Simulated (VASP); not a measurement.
# In12Se11 (a cell with a defect) in VASP: settings compared

In12Se11 (a cell with a defect) is run at these levels: LDA, PBEsol; tasks: single point.

Everything below comes from runs of VASP 6.6.1. Logs are shortened: lines on timing, memory, paths and dates and some standing lists are left out, and cuts for length are marked.

## Step 1: The cell of the first run

The cell holds a defect, 23 atoms: a = 7.947 Å, b = 11.921 Å, c = 8.447 Å, α = 76.40°, β = 76.40°, γ = 60.00°.

## Step 2: Single point, LDA

Input file INCAR:

```
PREC = Accurate
ENCUT = 400
EDIFF = 1E-6
ISMEAR = -1
SIGMA = 0.01
LREAL = False
LASPH = True
NELM = 120
ALGO = Normal
ISIF = 2
LWAVE = False
LCHARG = False
GGA = CA
NBANDS = 128
GGA_COMPAT = False
```

Input file KPOINTS:

```
Automatic mesh
0
Gamma
  1 1 1
  0.25 0.25 0.25
```

Input file POSCAR:

```
In12Se11
1.0
   -3.9736966564      6.8826445028      0.0000000000
  -11.9210899693      0.0000000000      0.0000000000
   -1.9868483282      1.1471074171      8.1298164551
In Se
12 11
Direct
    0.4142957045      0.3077546852      0.3506003684
    0.4859541257      0.3366434946      0.0038577002
    0.4302335785      0.6391981687      0.3314161517
    0.5106833164      0.6582121224     -0.0090280805
    0.4344490765      0.9670203393      0.3399724081
    0.5275491452      0.9819166657     -0.0001128741
    0.9438994672      0.3019450913      0.3346423557
    1.0392751017      0.3467503425     -0.0107241731
    0.9283192911      0.6337148915      0.3366439736
    1.0322671788      0.6205557342     -0.0031505301
    0.9293449443      0.9748936799      0.3356914612
    1.0095912829      1.0014568021     -0.0062116873
    0.2185541854      0.1239012209      0.8428119451
    0.0726297661      0.0640590605      0.4987303240
    0.0612365600      0.3993161163      0.5177538616
    0.1907184717      0.7791986148      0.8513421126
    0.0686906186      0.7313315556      0.4908458303
    0.6941557360      0.1283159518      0.8413821904
    0.5707827445      0.0640270928      0.4990652774
    0.7116809392      0.4445115391      0.8394911926
    0.5766716710      0.3981659638      0.4887778233
    0.7220180820      0.7749869588      0.8370899490
    0.5679000598      0.7282516176      0.5001075537
```

Potentials or basis: VASP PAW LDA potentials, release 64 (In_d, Se).

Command:

```bash
$ cat potpaw_LDA.64/In_d/POTCAR potpaw_LDA.64/Se/POTCAR > POTCAR
$ mpirun -np 1 vasp_std > vasp.out
```

OUTCAR:

```text
PREC = Accurate
   ENCUT = 400
   EDIFF = 1E-6
   ISMEAR = -1
   LREAL = False
   LASPH = True
   NELM = 120
   ISIF = 2
   GGA = CA

 ion  position               nearest neighbor table
   1  0.414  0.308  0.351-  15 2.62  21 2.62  19 2.64   2 2.82   7 3.81   9 3.88   3 3.98   5 4.01

   2  0.486  0.337  0.004-  20 2.66  18 2.69   1 2.82  10 3.50   8 3.52   4 3.91
   3  0.430  0.639  0.331-  23 2.64  21 2.64  17 2.64   4 2.78   9 3.94   5 3.94   1 3.98  11 3.99
                             9 4.01
   4  0.511  0.658  0.991-  16 2.62  22 2.63  20 2.68   3 2.78   2 3.91   6 3.95  10 3.95   8 3.98

   5  0.434  0.967  0.340-  23 2.63  19 2.64  14 2.64   6 2.78   3 3.94   7 3.95   9 3.95  11 3.97
                            11 3.98   1 4.01
   6  0.528  0.982  1.000-  18 2.64  13 2.64  22 2.67   5 2.78  12 3.94   4 3.95  12 4.02
   7  0.944  0.302  0.335-  14 2.63  21 2.66  15 2.69   8 2.83   1 3.81   9 3.90   5 3.95  11 3.96

   8  0.039  0.347  0.989-  13 2.75  20 2.75   7 2.83  10 3.25   2 3.52   4 3.98
   9  0.928  0.634  0.337-  17 2.64  23 2.65  15 2.66  10 2.81   1 3.88   7 3.90   3 3.94   5 3.95
                             3 4.01
  10  0.032  0.621  0.997-  22 2.67  16 2.69   9 2.81   8 3.25   2 3.50   4 3.95
  11  0.929  0.975  0.336-  14 2.64  19 2.64  17 2.66  12 2.78   7 3.96   5 3.97   5 3.98   3 3.99

  12  0.010  0.001  0.994-  18 2.65  13 2.66  16 2.72  11 2.78   6 3.94   6 4.02
  13  0.219  0.124  0.843-   6 2.64  12 2.66   8 2.75
  14  0.073  0.064  0.499-   7 2.63  11 2.64   5 2.64
  15  0.061  0.399  0.518-   1 2.62   9 2.66   7 2.69
  16  0.191  0.779  0.851-   4 2.62  10 2.69  12 2.72
  17  0.069  0.731  0.491-   9 2.64   3 2.64  11 2.66
  18  0.694  0.128  0.841-   6 2.64  12 2.65   2 2.69
  19  0.571  0.064  0.499-  11 2.64   1 2.64   5 2.64
  20  0.712  0.445  0.839-   2 2.66   4 2.68   8 2.75
  21  0.577  0.398  0.489-   1 2.62   3 2.64   7 2.66
  22  0.722  0.775  0.837-   4 2.63  10 2.67   6 2.67
  23  0.568  0.728  0.500-   5 2.63   3 2.64   9 2.65

  LATTYP: Found a triclinic cell.
 ALAT       =     7.9473933128
 B/A-ratio  =     3.5733837626
 C/A-ratio  =     1.2766236245
 COS(alpha) =     0.0253107477
 COS(beta)  =     0.5874871698
 COS(gamma) =     0.7695786914

  Lattice vectors:

 A1 = (  -3.9736966564,   6.8826445028,   0.0000000000)
 A2 = (  -3.9736966563,  22.9421483426,  16.2596329102)
 A3 = (  -1.9868483282,   5.7355370857,  -8.1298164551)

Analysis of symmetry for initial positions (statically):
=====================================================================
 Subroutine PRICEL returns:
 Original cell was already a primitive cell.

 Routine SETGRP: Setting up the symmetry group for a
 triclinic supercell.

 Subroutine GETGRP returns: Found  1 space group operations
 (whereof  1 operations were pure point group operations)
 out of a pool of  2 trial point group operations.

The static configuration has the point symmetry C_1 .

Analysis of symmetry for dynamics (positions and initial velocities):
=====================================================================
 Subroutine PRICEL returns:
 Original cell was already a primitive cell.

 Routine SETGRP: Setting up the symmetry group for a
 triclinic supercell.

 Subroutine GETGRP returns: Found  1 space group operations
 (whereof  1 operations were pure point group operations)
 out of a pool of  2 trial point group operations.

The dynamic configuration has the point symmetry C_1 .

 Subroutine INISYM returns: Found  1 space group operations
 (whereof  1 operations are pure point group operations),
 and found     1 'primitive' translations

----------------------------------------------------------------------------------------

                                     Primitive cell

  volume of cell :     667.0403

  direct lattice vectors                    reciprocal lattice vectors
    -3.973696656  6.882644503  0.000000000     0.000000000  0.145292990 -0.020500668
   -11.921089969  0.000000000  0.000000000    -0.083884947 -0.048430997 -0.013667112
    -1.986848328  1.147107417  8.129816455     0.000000000  0.000000000  0.123004007

  length of vectors
     7.947393313 11.921089969  8.447327228     0.146732172  0.097821448  0.123004007

  position of ions in fractional coordinates (direct lattice)
     0.414295704  0.307754685  0.350600368
     0.485954126  0.336643495  0.003857700
     0.430233579  0.639198169  0.331416152
     0.510683316  0.658212122  0.990971919
     0.434449077  0.967020339  0.339972408
     0.527549145  0.981916666  0.999887126
[... 15 lines left out ...]
     0.722018082  0.774986959  0.837089949
     0.567900060  0.728251618  0.500107554

  ion indices of the primitive-cell ions
   primitive index   ion index
                 1           1
                 2           2
                 3           3
                 4           4
                 5           5
                 6           6
[... 15 lines left out ...]
                22          22
                23          23

----------------------------------------------------------------------------------------

 KPOINTS: Automatic mesh

Automatic generation of k-mesh.
 Grid dimensions read from file:
 generate k-points for:    1    1    1

 Generating k-lattice:

  Cartesian coordinates                     Fractional coordinates (reciprocal lattice)
     0.000000000  0.145292990 -0.020500668     1.000000000  0.000000000 -0.000000000
    -0.083884947 -0.048430997 -0.013667112     0.000000000  1.000000000  0.000000000
     0.000000000  0.000000000  0.123004007     0.000000000  0.000000000  1.000000000

  Length of vectors
     0.146732172  0.097821448  0.123004007

  Shift w.r.t. Gamma in fractional coordinates (k-lattice)
     0.250000000  0.250000000  0.250000000

 Subroutine IBZKPT returns following result:
 ===========================================

 Found      1 irreducible k-points:

 Following reciprocal coordinates:
            Coordinates               Weight
  0.250000  0.250000  0.250000      2.000000
   k-points           NKPTS =      1   k-points in BZ     NKDIM =      1   number of bands    NBANDS=    128
   number of dos      NEDOS =    301   number of ions     NIONS =     23
   total plane-waves  NPLWV = 241920
   dimension x,y,z NGX =    54 NGY =   80 NGZ =   56
   dimension x,y,z NGXF=   108 NGYF=  160 NGZF=  112
   ions per type =              12  11
   NGX,Y,Z   is equivalent  to a cutoff of  11.30, 11.16, 11.02 a.u.
   NGXF,Y,Z  is equivalent  to a cutoff of  22.59, 22.31, 22.04 a.u.
 SYSTEM =  unknown system
   PREC   = accura    normal or accurate (medium, high low for compatibility)
   ISTART =      0    job   : 0-new  1-cont  2-samecut
   ICHARG =      2    charge: 1-file 2-atom 10-const
   ISPIN  =      1    spin polarized calculation?
   LNONCOLLINEAR =      F non collinear calculations
   LSORBIT =      F    spin-orbit coupling
   LASPH  =      T    aspherical Exc in radial PAW
   ENCUT  =  400.0 eV  29.40 Ry    5.42 a.u.  12.96 19.44 13.78*2*pi/ulx,y,z
   NELM   =    120;   NELMIN=  2; NELMDL= -5     # of ELM steps
   EDIFF  = 0.1E-05   stopping-criterion for ELM
   LREAL  =      F    real-space projection
   EDIFFG = 0.1E-04   stopping-criterion for IOM
   NSW    =      0    number of steps for IOM
   IBRION =     -1    ionic relax: 0-MD 1-quasi-New 2-CG
   NFREE  =      0    steps in history (QN), initial steepest desc. (CG)
   ISIF   =      2    stress and relaxation
   ISYM   =      2    0-nonsym 1-usesym 2-fastsym
   POTIM  = 0.5000    time-step for ionic-motion
   TEBEG  =    0.0;   TEEND  =   0.0 temperature during run
   PSTRESS=    0.0 pullay stress
   NELECT =     222.0000    total number of electrons
   NUPDOWN=      -1.0000    fix difference up-down
   EMIN   =  10.00;   EMAX   =-10.00  energy-range for DOS
   EFERMI =   0.00;   METHOD = LEGACY
   ISMEAR =    -1;   SIGMA  =   0.01  broadening in eV -4-tet -1-fermi 0-gaus
   EFERMI_NEDOS =   21; number of points for ismear=-14 and -15
   IALGO  =     38    algorithm
   IMIX   =      4    mixing-type and parameters
     AMIX     =   0.40;   BMIX     =  1.00
     AMIX_MAG =   1.60;   BMIX_MAG =  1.00
  volume/ion in A,a.u.               =      29.00       195.71
  Fermi-wavevector in a.u.,A,eV,Ry     =   1.134510  2.143914 17.512246  1.287114
  Thomas-Fermi vector in A             =   2.271214
   LORBIT       =      0    0 simple, 1 ext, 2 COOP (PROOUT), +10 PAW based schemes
   GGA     = CA    functional components
   LHFCALC =     F    Hartree Fock is set to
   AEXX    =    0.0000 exact exchange contribution
   IVDW    =     0    specifies the selected vdW correction
   LEPSILON=     F    determine dielectric tensor
   LRPA    =     F    only Hartree local field effects (RPA)
 non-spin polarized calculation
  energy-cutoff  :      400.00
  volume of cell :      667.04
 maximum number of plane-waves:     12120
 NGX is ok and might be reduce to    54

 number of electron     222.0000013 magnetization

 Free energy of the ion-electron system (eV)
  ---------------------------------------------------
  ext. energy  EPLUGINS =         0.00000000
  ---------------------------------------------------
  free energy    TOTEN  =       -94.65855512 eV

  energy without entropy =      -94.65855512  energy(sigma->0) =      -94.65855512

 E-fermi :   3.9023     XC(G=0):  -9.3466

 val. band max:        3.6427401397   @ k =   0.2500   0.2500   0.2500
 cond. band min:       4.8343827790   @ k =   0.2500   0.2500   0.2500
 fundamental gap:      1.1916426393
 Fermi energy:         3.9023208797

 k-point     1 :       0.2500    0.2500    0.2500
  band No.  band energies     occupation
      1     -10.8148      2.00000
      2     -10.7860      2.00000
      3     -10.7334      2.00000
      4     -10.7230      2.00000
      5     -10.7056      2.00000
      6     -10.6965      2.00000
[... 115 lines left out ...]
    122       6.6564      0.00000
    123       6.9711      0.00000
 [bands above 123 left out]

------------------------ aborting loop because EDIFF is reached ----------------------------------------

  FORCE on cell =-STRESS in cart. coord.  units (eV):
  Direction    XX          YY          ZZ          XY          YZ          ZX
  --------------------------------------------------------------------------------------
  -------------------------------------------------------------------------------------
  Total      -10.6288663     -9.7274893     -8.5172207     -0.6878459      3.4603702      3.3276054
  in kB      -25.5296866    -23.3646510    -20.4576826     -1.6521508      8.3115324      7.9926419
  external PRESSURE =     -23.1173401 kB  Pullay stress =       0.0000000 kB

 VOLUME and BASIS-vectors are now :
 -----------------------------------------------------------------------------
  energy-cutoff  :      400.00
  volume of cell :      667.04
      direct lattice vectors                 reciprocal lattice vectors
    -3.973696656  6.882644503  0.000000000     0.000000000  0.145292990 -0.020500668
   -11.921089969  0.000000000  0.000000000    -0.083884947 -0.048430997 -0.013667112
    -1.986848328  1.147107417  8.129816455     0.000000000  0.000000000  0.123004007

 POSITION                                       TOTAL-FORCE (eV/Angst)
 -----------------------------------------------------------------------------------
     -6.01165      3.25363      2.85032        -0.004170      0.002628      0.058452
     -5.95186      3.34907      0.03136        -0.002913      0.079636      0.006490
     -9.98803      3.34131      2.69435         0.009116      0.009589      0.046041
    -11.84482      4.65160      8.05642        -0.008241     -0.008565     -0.018822
    -13.92978      3.38014      2.76391         0.013981      0.007343      0.037241
    -15.78846      4.77791      8.12890        -0.024302     -0.031442     -0.031816
[... 15 lines left out ...]
    -13.77094      5.92963      6.80539         0.017144     -0.000035      0.105148
    -11.93185      4.48233      4.06578        -0.005028     -0.005125     -0.117186
 -----------------------------------------------------------------------------------
    total drift:                               -0.002369     -0.001271      0.001358

  FREE ENERGIE OF THE ION-ELECTRON SYSTEM (eV)
  ---------------------------------------------------
  free  energy   TOTEN  =       -94.6585551171 eV

  energy  without entropy=      -94.6585551171  energy(sigma->0) =      -94.65855512
```

Run time: 3.1 min. Hardware: 1 thread of Intel Xeon 8481C, shared host; peak memory 0.4 GiB.

What came out:

```yaml
Free_energy: -94.6586 eV
Pressure: -2.3 GPa
Largest_force: 0.131 eV/Å
```

Forces in eV/Å, atoms in the order of the input:
```
In  -0.004  0.003  0.058
In  -0.003  0.080  0.006
In   0.009  0.010  0.046
In  -0.008 -0.009 -0.019
In   0.014  0.007  0.037
In  -0.024 -0.031 -0.032
In   0.011  0.002  0.029
In   0.034 -0.043  0.030
In   0.009  0.014  0.048
In  -0.068 -0.055  0.016
In   0.000  0.013  0.038
In   0.000 -0.015 -0.013
Se   0.015  0.024  0.086
Se   0.000 -0.001 -0.111
Se   0.007  0.007 -0.131
Se   0.008  0.030  0.082
Se  -0.004 -0.008 -0.113
Se   0.008  0.011  0.102
Se  -0.012 -0.010 -0.110
Se  -0.006 -0.017  0.077
Se   0.003 -0.005 -0.117
Se   0.017  0.000  0.105
Se  -0.005 -0.005 -0.117
```

Levels at points of the mesh, in eV from the Fermi level:
```tsv
k point	band 107	band 108	band 109	band 110	band 111	band 112	band 113	band 114	band 115	band 116
(0.25, 0.25, 0.25)	-1.08	-0.86	-0.83	-0.71	-0.26	0.93	1.25	1.84	2.01	2.07
```

Caveat: the k points lie up to 0.83 Å⁻¹ apart, too coarse for converged energies, forces and pressures; spin-orbit coupling is left out, which moves the levels of the heavy elements.

[end of part 1 of 3]
